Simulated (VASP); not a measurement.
Set up this calculation in VASP 6.6.1, as the native input.

```
Task                   : single point
Functional             : PBE
Potentials or basis    : VASP PAW PBE potentials, release 64 (Li_sv, Sn_d, H)
Cutoff                 : 520 eV
k mesh                 : 3 × 3 × 4
Occupations            : gaussian, width 0.1 eV
Spin                   : no spin polarisation
Dipole correction      : no
Further INCAR settings : ALGO = Normal; EDIFF = 1e-07; NBANDS = 31
```

The structure of LiSnH3 lies in POSCAR:

```
LiSnH3
1.0
    6.2638317600      0.0000000000      0.0000000000
   -3.1319158800      5.4246374300      0.0000000000
    0.0000000000      0.0000000000      5.2616186800
Li Sn H
2 2 6
Direct
    0.0000000000      0.0000000000      0.0000000000
    0.0000000000      0.0000000000      0.5000000000
    0.3333333300      0.6666666700      0.7500000000
    0.6666666700      0.3333333300      0.2500000000
    0.8333333300      0.6666666700      0.7500000000
    0.3333333300      0.1666666700      0.7500000000
    0.8333333300      0.1666666700      0.7500000000
    0.1666666700      0.3333333300      0.2500000000
    0.6666666700      0.8333333300      0.2500000000
    0.1666666700      0.8333333300      0.2500000000
```

One way to write it, as run:

INCAR

```
PREC = Accurate
ENCUT = 520
EDIFF = 1E-7
ISMEAR = 0
SIGMA = 0.1
LREAL = False
LASPH = True
NELM = 60
ALGO = Normal
ISIF = 2
LWAVE = False
LCHARG = True
GGA = PE
LELF = True
LVHAR = True
NBANDS = 31
```

KPOINTS

```
Automatic mesh
0
Gamma
  3 3 4
```

Potentials or basis: VASP PAW PBE potentials, release 64 (Li_sv, Sn_d, H).

Command:

```bash
$ cat potpaw_PBE.64/Li_sv/POTCAR potpaw_PBE.64/Sn_d/POTCAR potpaw_PBE.64/H/POTCAR > POTCAR
$ mpirun -np 1 vasp_std > vasp.out
```

Results of the run:

```
Largest force          : 0.148 eV/Å
Band gap on the k mesh : 0.08 eV (least direct gap 0.42 eV)
```

Caveat: the smearing spreads over this small gap; spin-orbit coupling is left out, which moves the levels of the heavy elements.

Wall time 31 s on 1 thread of Intel(R) Xeon(R) 6975P-C (Granite Rapids) (shared host), peak memory 0.3 GiB.
